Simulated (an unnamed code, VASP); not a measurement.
One calculation of C, two programs

```
C
1.0
     1.20347    0.69482    3.34701
    -1.20347    0.69482    3.34701
     0.00000   -1.38964    3.34701
C
2
Direct
  0.16400 0.16400 0.16400
  0.83600 0.83600 0.83600
```

Change from the starting cell: equal xx and yy strain of -2 %.

Alike in both runs: task single point; functional PBEsol; k mesh 17 × 17 × 17; occupations fermi-dirac, width 0.03 eV; no spin polarisation.

|  | VASP | unnamed code |
| --- | --- | --- |
| version | VASP 6.6.1 | unnamed code |
| potentials or method | VASP PAW PBE potentials, release 64 (C), cutoff 520 eV | all-electron LAPW, scalar-relativistic |

```csv
,VASP,unnamed code,unnamed code less VASP
pressure (GPa),20.6,19.8,-0.80
"traceless stress, the component that is largest in VASP (GPa)",-19.78,-18.89,+0.889
rms of the force components (eV/Å),0.495,0.498,+0.0029
```

VASP's potentials were made for PBE, not for PBEsol. Atom by atom the forces differ by 0.003 eV/Å (rms over components). The unnamed code ran all-electron here, and VASP with PAW potentials.

How long it took:

|  | VASP | unnamed code |
| --- | --- | --- |
| wall time | not given | 26 s |
| run on | 1 core | 1 thread |
| processor | AMD EPYC 7R13 (Zen 3) | Intel Xeon 6975P-C (Granite Rapids) |
| launch command | `mpirun -np 1 vasp_std > vasp.out` | `dft run input.yaml --threads 1 --pin off --max-ram 3072MiB --backend cpu --events-out ev --progress --plain --runs-dir out` |

Each time is that of a single run on a host shared with other jobs, which can slow it. A run may also have computed things that aren't shown. The unnamed code was a development build. These times show the scale of the cost.
